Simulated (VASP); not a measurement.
# Zn (Im-3m) in VASP: notebook

The runs below take Zn through single point, relaxation of cell and atoms, with PBEsol+D3(BJ), BLYP+D3(BJ), LDA.

All numbers are computed with VASP 6.6.1; they aren't measurements. Logs are shortened: lines on timing, memory, paths and dates and some standing lists are left out, and cuts for length are marked.

### 1 The cell of the first run

The structure is cubic, space group Im-3m (No. 229). The conventional cell has a = 3.014 Å, b = 3.014 Å, c = 3.014 Å, α = 90.00°, β = 90.00°, γ = 90.00°. Within 3.4 Å of Zn (site symmetry m-3m) lie 14 Zn at 2.61 to 3.01 Å.

This isn't the form of Zn at room conditions, which is hcp.

### 2 Single point, PBEsol+D3(BJ)

Input file INCAR:

```
ALGO = Normal
EDIFF = 1E-6
ENCUT = 500
GGA = PS
GGA_COMPAT = F
ISIF = 2
ISMEAR = -1
IVDW = 12
LASPH = T
LCHARG = T
LELF = T
LREAL = F
LVHAR = T
LWAVE = F
NBANDS = 12
NELM = 120
PREC = Accurate
SIGMA = 0.1
```

Input file KPOINTS:

```
k-points
0
Gamma
  10 10 10
```

Input file POSCAR:

```
Zn
1.0
   -1.5068588062      1.5068588062      1.5068588062
    1.5068588062     -1.5068588062      1.5068588062
    1.5068588062      1.5068588062     -1.5068588062
Zn
1
Direct
    0.0000000000      0.0000000000      0.0000000000
```

Potentials or basis: VASP PAW PBE potentials, release 64 (Zn).

Command:

```sh
cat potpaw_PBE.64/Zn/POTCAR > POTCAR
mpirun -np 1 vasp_std > vasp.out
```

OUTCAR:

```text
EDIFF = 1E-6
   ENCUT = 500
   GGA = PS
   ISIF = 2
   ISMEAR = -1
   IVDW = 12
   LASPH = T
   LREAL = F
   NELM = 120
   PREC = Accurate
 IVDW          = 12

 ion  position               nearest neighbor table
   1  0.000  0.000  0.000-

  LATTYP: Found a body centered cubic cell.
 ALAT       =     3.0137176124

  Lattice vectors:

 A1 = (  -1.5068588062,   1.5068588062,   1.5068588062)
 A2 = (   1.5068588062,  -1.5068588062,   1.5068588062)
 A3 = (   1.5068588062,   1.5068588062,  -1.5068588062)

Analysis of symmetry for initial positions (statically):
=====================================================================
 Subroutine PRICEL returns:
 Original cell was already a primitive cell.

 Routine SETGRP: Setting up the symmetry group for a
 body centered cubic supercell.

 Subroutine GETGRP returns: Found 48 space group operations
 (whereof 48 operations were pure point group operations)
 out of a pool of 48 trial point group operations.

The static configuration has the point symmetry O_h .

Analysis of symmetry for dynamics (positions and initial velocities):
=====================================================================
 Subroutine PRICEL returns:
 Original cell was already a primitive cell.

 Routine SETGRP: Setting up the symmetry group for a
 body centered cubic supercell.

 Subroutine GETGRP returns: Found 48 space group operations
 (whereof 48 operations were pure point group operations)
 out of a pool of 48 trial point group operations.

The dynamic configuration has the point symmetry O_h .

 Subroutine INISYM returns: Found 48 space group operations
 (whereof 48 operations are pure point group operations),
 and found     1 'primitive' translations

----------------------------------------------------------------------------------------

                                     Primitive cell

  volume of cell :      13.6860

  direct lattice vectors                    reciprocal lattice vectors
    -1.506858806  1.506858806  1.506858806     0.000000000  0.331816092  0.331816092
     1.506858806 -1.506858806  1.506858806     0.331816092  0.000000000  0.331816092
     1.506858806  1.506858806 -1.506858806     0.331816092  0.331816092  0.000000000

  length of vectors
     2.609956012  2.609956012  2.609956012     0.469258817  0.469258817  0.469258817

  position of ions in fractional coordinates (direct lattice)
     0.000000000  0.000000000  0.000000000

  ion indices of the primitive-cell ions
   primitive index   ion index
                 1           1

----------------------------------------------------------------------------------------

 KPOINTS: k-points

Automatic generation of k-mesh.
 Grid dimensions read from file:
 generate k-points for:   10   10   10

 Generating k-lattice:

  Cartesian coordinates                     Fractional coordinates (reciprocal lattice)
     0.000000000  0.033181609  0.033181609     0.100000000  0.000000000  0.000000000
     0.033181609  0.000000000  0.033181609     0.000000000  0.100000000  0.000000000
     0.033181609  0.033181609  0.000000000     0.000000000  0.000000000  0.100000000

  Length of vectors
     0.046925882  0.046925882  0.046925882

  Shift w.r.t. Gamma in fractional coordinates (k-lattice)
     0.000000000  0.000000000  0.000000000

 Subroutine IBZKPT returns following result:
 ===========================================

 Found     47 irreducible k-points:

 Following reciprocal coordinates:
            Coordinates               Weight
  0.000000  0.000000  0.000000      1.000000
  0.100000  0.000000  0.000000     12.000000
  0.200000  0.000000  0.000000     12.000000
  0.300000  0.000000  0.000000     12.000000
  0.400000  0.000000  0.000000     12.000000
  0.500000  0.000000  0.000000      6.000000
[... 16 lines left out ...]
  0.300000  0.300000  0.100000      8.000000
 -0.300000  0.300000  0.100000     24.000000
 [... further k-points ...]
   k-points           NKPTS =     47   k-points in BZ     NKDIM =     47   number of bands    NBANDS=     12
   number of dos      NEDOS =    301   number of ions     NIONS =      1
   total plane-waves  NPLWV =   8000
   dimension x,y,z NGX =    20 NGY =   20 NGZ =   20
   dimension x,y,z NGXF=    40 NGYF=   40 NGZF=   40
   ions per type =               1
   NGX,Y,Z   is equivalent  to a cutoff of  12.74, 12.74, 12.74 a.u.
   NGXF,Y,Z  is equivalent  to a cutoff of  25.48, 25.48, 25.48 a.u.
 SYSTEM =  unknown system
   PREC   = accura    normal or accurate (medium, high low for compatibility)
   ISTART =      0    job   : 0-new  1-cont  2-samecut
   ICHARG =      2    charge: 1-file 2-atom 10-const
   ISPIN  =      1    spin polarized calculation?
   LNONCOLLINEAR =      F non collinear calculations
   LSORBIT =      F    spin-orbit coupling
   LASPH  =      T    aspherical Exc in radial PAW
   ENCUT  =  500.0 eV  36.75 Ry    6.06 a.u.   4.76  4.76  4.76*2*pi/ulx,y,z
   NELM   =    120;   NELMIN=  2; NELMDL= -5     # of ELM steps
   EDIFF  = 0.1E-05   stopping-criterion for ELM
   LREAL  =      F    real-space projection
   EDIFFG = 0.1E-04   stopping-criterion for IOM
   NSW    =      0    number of steps for IOM
   IBRION =     -1    ionic relax: 0-MD 1-quasi-New 2-CG
   NFREE  =      0    steps in history (QN), initial steepest desc. (CG)
   ISIF   =      2    stress and relaxation
   ISYM   =      2    0-nonsym 1-usesym 2-fastsym
   POTIM  = 0.5000    time-step for ionic-motion
   TEBEG  =    0.0;   TEEND  =   0.0 temperature during run
   PSTRESS=    0.0 pullay stress
   NELECT =      12.0000    total number of electrons
   NUPDOWN=      -1.0000    fix difference up-down
   EMIN   =  10.00;   EMAX   =-10.00  energy-range for DOS
   EFERMI =   0.00;   METHOD = LEGACY
   ISMEAR =    -1;   SIGMA  =   0.10  broadening in eV -4-tet -1-fermi 0-gaus
   EFERMI_NEDOS =   21; number of points for ismear=-14 and -15
   IALGO  =     38    algorithm
   IMIX   =      4    mixing-type and parameters
     AMIX     =   0.40;   BMIX     =  1.00
     AMIX_MAG =   1.60;   BMIX_MAG =  1.00
  volume/ion in A,a.u.               =      13.69        92.36
  Fermi-wavevector in a.u.,A,eV,Ry     =   1.566905  2.961021 33.404909  2.455192
  Thomas-Fermi vector in A             =   2.669164
   LORBIT       =      0    0 simple, 1 ext, 2 COOP (PROOUT), +10 PAW based schemes
   GGA     = PS    functional components
   LHFCALC =     F    Hartree Fock is set to
   AEXX    =    0.0000 exact exchange contribution
   IVDW    =    12    specifies the selected vdW correction
   LEPSILON=     F    determine dielectric tensor
   LRPA    =     F    only Hartree local field effects (RPA)
 non-spin polarized calculation
  energy-cutoff  :      500.00
  volume of cell :       13.69
 maximum number of plane-waves:       370
   NGX =  9   NGY =  9   NGZ =  9

 number of electron      11.9999986 magnetization

 Free energy of the ion-electron system (eV)
  ---------------------------------------------------
  ext. energy  EPLUGINS =         0.00000000
  ---------------------------------------------------
  free energy    TOTEN  =        -1.49305538 eV

  energy without entropy =       -1.48330664  energy(sigma->0) =       -1.48818101

 E-fermi :   4.1287     XC(G=0): -12.2789

 val. band max:        4.0155726890   @ k =  -0.4000   0.4000   0.4000
 cond. band min:       4.2630427701   @ k =   0.4000   0.1000   0.0000
 fundamental gap:      0.2474700811
 Fermi energy:         4.1286584408

 k-point     1 :       0.0000    0.0000    0.0000
  band No.  band energies     occupation
      1      -7.5425      2.00000
      2      -4.2542      2.00000
      3      -4.2542      2.00000
      4      -4.2542      2.00000
      5      -3.6331      2.00000
      6      -3.6331      2.00000
      7      24.8670      0.00000
      8      24.8670      0.00000
      9      24.8670      0.00000
     10      25.6401      0.00000
     11      25.6401      0.00000
     12      25.6401      0.00000

 k-point     2 :       0.1000    0.0000    0.0000
  band No.  band energies     occupation
      1      -7.2012      2.00000
      2      -4.2913      2.00000
      3      -4.2473      2.00000
      4      -4.1640      2.00000
      5      -3.6662      2.00000
      6      -3.6306      2.00000
      7      20.5107      0.00000
      8      22.6983      0.00000
      9      23.0733      0.00000
     10      24.0523      0.00000
     11      24.4942      0.00000
     12      25.7655      0.00000

 k-point     3 :       0.2000    0.0000    0.0000
  band No.  band energies     occupation
      1      -6.2463      2.00000
      2      -4.3877      2.00000
      3      -4.1928      2.00000
      4      -3.9200      2.00000
      5      -3.7159      2.00000
      6      -3.6224      2.00000
      7      15.1018      0.00000
      8      20.0430      0.00000
      9      20.6751      0.00000
     10      22.3144      0.00000
     11      23.4159      0.00000
     12      26.9298      0.00000
[... 286 lines left out ...]
 k-point    23 :       0.3000    0.3000    0.1000
  band No.  band energies     occupation
      1      -4.6920      2.00000
      2      -4.2907      2.00000
      3      -4.2907      2.00000
      4      -3.5883      2.00000
      5      -3.5883      2.00000
      6       4.8366      0.00168
      7       4.8366      0.00168
      8       5.4375      0.00000
      9      11.6577      0.00000
     10      30.9664      0.00000
     11      30.9664      0.00000
     12      33.1151      0.00000

 k-point    24 :      -0.3000    0.3000    0.1000
  band No.  band energies     occupation
      1      -5.0642      2.00000
      2      -4.4089      2.00000
      3      -3.9884      2.00000
      4      -3.7774      2.00000
      5      -3.6174      2.00000
      6      -3.0233      2.00000
      7      10.4740      0.00000
      8      16.0394      0.00000
      9      17.6117      0.00000
     10      22.7873      0.00000
     11      23.5275      0.00000
     12      25.9003      0.00000

 [... further k-points ...]

------------------------ aborting loop because EDIFF is reached ----------------------------------------

 Edisp (eV)   -0.39993

 E8    (eV) :    -0.2583

  FORCE on cell =-STRESS in cart. coord.  units (eV):
  Direction    XX          YY          ZZ          XY          YZ          ZX
  --------------------------------------------------------------------------------------
  -------------------------------------------------------------------------------------
  Total       0.04080     0.04080     0.04080     0.00000     0.00000     0.00000
  in kB       4.77654     4.77654     4.77654     0.00000     0.00000     0.00000
  external pressure =        4.78 kB  Pullay stress =        0.00 kB

 VOLUME and BASIS-vectors are now :
 -----------------------------------------------------------------------------
  energy-cutoff  :      500.00
  volume of cell :       13.69
      direct lattice vectors                 reciprocal lattice vectors
    -1.506858806  1.506858806  1.506858806     0.000000000  0.331816092  0.331816092
     1.506858806 -1.506858806  1.506858806     0.331816092  0.000000000  0.331816092
     1.506858806  1.506858806 -1.506858806     0.331816092  0.331816092  0.000000000

 POSITION                                       TOTAL-FORCE (eV/Angst)
 -----------------------------------------------------------------------------------
      0.00000      0.00000      0.00000         0.000000      0.000000      0.000000
 -----------------------------------------------------------------------------------
    total drift:                                0.000000     -0.000000      0.000000

  FREE ENERGIE OF THE ION-ELECTRON SYSTEM (eV)
  ---------------------------------------------------
  free  energy   TOTEN  =        -1.8929866511 eV

  energy  without entropy=       -1.8832379048  energy(sigma->0) =       -1.88811228
```

Wall time 8.3 s (1 thread of AMD EPYC (Zen 3), shared host); peak memory 0.1 GiB.

What came out:

| Quantity | Value |
| --- | --- |
| Free energy | -1.8930 eV |
| Pressure | 0.5 GPa |
| Band gap on the k mesh | zero (bands 6 and 7 overlap by 5.14 eV) |
| Dispersion energy per atom | -0.400 eV |

Levels at points of the mesh, in eV from the Fermi level:
```
           k point  band 4  band 5  band 6  band 7  band 8  band 9
(0.00, 0.00, 0.00)   -8.38   -7.76   -7.76   20.74   20.74   20.74
(0.50, 0.00, 0.00)   -7.72   -7.35   -3.48   -1.06   11.99   13.20
(0.50, 0.50, 0.50)   -7.45   -7.45    4.08    4.08    4.08    8.65
```

Caveat: the PAW data sets were made with another functional, which shifts forces and pressure a little.

[end of part 1 of 2]

The gap in the log of VASP goes by the Fermi energy; the results here count the filled bands.